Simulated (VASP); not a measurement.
Write the native input for VASP 6.6.1 that does the following.

| Item | Value |
| --- | --- |
| Task | single point |
| Functional | PBEsol |
| Potentials or basis | VASP PAW PBE potentials, release 64 (Hg) |
| Cutoff | 500 eV |
| k mesh | 9 × 9 × 2 |
| Occupations | gaussian, width 0.1 eV |
| Spin | no spin polarisation |
| Dipole correction | no |
| Further INCAR settings | ALGO = Normal; EDIFF = 1e-06; NBANDS = 32 |

The structure of Hg lies in POSCAR:

```
Hg
1.0
    2.8479110965      0.0000000000      0.0000000000
   -1.4239555482      2.4663633572      0.0000000000
    0.0000000000      0.0000000000      9.7526347502
Hg
4
Direct
    0.0000000000      0.0000000000      0.0000000000
    0.3333333300      0.6666666700      0.2500000000
    0.0000000000      0.0000000000      0.5000000000
    0.6666666700      0.3333333300      0.7500000000
```

This cell differs from its parent crystal: Cd replaced by Hg, lengths x 0.950, strained.

The input as run:

INCAR

```
  PREC = Accurate
  ENCUT = 500
  EDIFF = 1E-6
  ISMEAR = 0
  SIGMA = 0.1
  LREAL = False
  LASPH = True
  NELM = 120
  ALGO = Normal
  ISIF = 2
  LWAVE = False
  LCHARG = True
  GGA = PS
  LELF = True
  LVHAR = True
  NBANDS = 32
  GGA_COMPAT = False
```

KPOINTS

```
Automatic mesh
0
Gamma
  9 9 2
```

Potentials or basis: VASP PAW PBE potentials, release 64 (Hg).

The run is started by

```bash
$ cat potpaw_PBE.64/Hg/POTCAR > POTCAR
$ mpirun -np 1 vasp_std > vasp.out
```

It gave:

The pressure is 38.3 GPa and the band gap on the k mesh is zero (bands 24 and 25 overlap by 2.34 eV).

Caveat: the cell differs from its parent crystal (Cd replaced by Hg, lengths x 0.950, strained); the cell stands under pressure; the PAW data sets were made with another functional, which shifts forces and pressure a little; spin-orbit coupling is left out, which moves the levels of the heavy elements.

It took 35 s on 1 thread of Intel Xeon 8481C, with other jobs on the host, peak memory 0.21 GiB.
